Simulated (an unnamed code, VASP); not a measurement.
## One calculation of SnPb3O4, two programs

```
CELL_PARAMETERS angstrom
3.96304 0.00000 0.00000
0.00000 3.96304 0.00000
0.00000 0.00000 10.01529
ATOMIC_POSITIONS crystal
Sn 0.00000 0.00000 0.11755
Pb 0.00000 0.00000 0.61755
Pb 0.50000 0.50000 0.38245
Pb 0.50000 0.50000 0.88245
O 0.00000 0.50000 0.00000
O 0.00000 0.50000 0.50000
O 0.50000 0.00000 0.00000
O 0.50000 0.00000 0.50000
```

Alike in both runs: task relaxation of cell and atoms; functional PBE; k mesh 4 × 4 × 2; occupations gaussian, width 0.1 eV; no spin polarisation.

```csv
,VASP,unnamed code
version,VASP 6.6.1,unnamed code
potentials or method,"VASP PAW PBE potentials, release 64 (Sn_d, Pb_d, O)","scalar-relativistic, plane waves, PAW"
plane-wave cutoff (eV),600,420
valence electrons in the cell,80,80
```

```csv
,VASP,unnamed code,unnamed code less VASP
"gap on the k mesh at the Fermi level, each at its own relaxed structure (eV)",1.46,1.44,-0.013
relaxed volume (Å³/atom),21.74,21.65,-0.091
relaxed length of the cell vector where the two differ most in proportion (Å),10.854,10.791,-0.0637
```

Neither program's run includes spin-orbit coupling.

Cost of the runs:

|  | VASP | unnamed code |
| --- | --- | --- |
| wall time | not given | 44 s |
| run on | 1 core | 1 thread |
| processor | Intel Xeon 6975P-C (Granite Rapids) | Intel Xeon 6975P-C (Granite Rapids) |
| launch command | `mpirun -np 1 vasp_std > vasp.out` | `dft run input.yaml --threads 1 --pin off --max-ram 2560MiB --backend cpu --events-out ev --progress --plain --runs-dir out` |

Each run was timed once on a shared host, so it is rough. The unnamed code's time covers its whole relaxation, of 9 steps. The unnamed code was a development build.
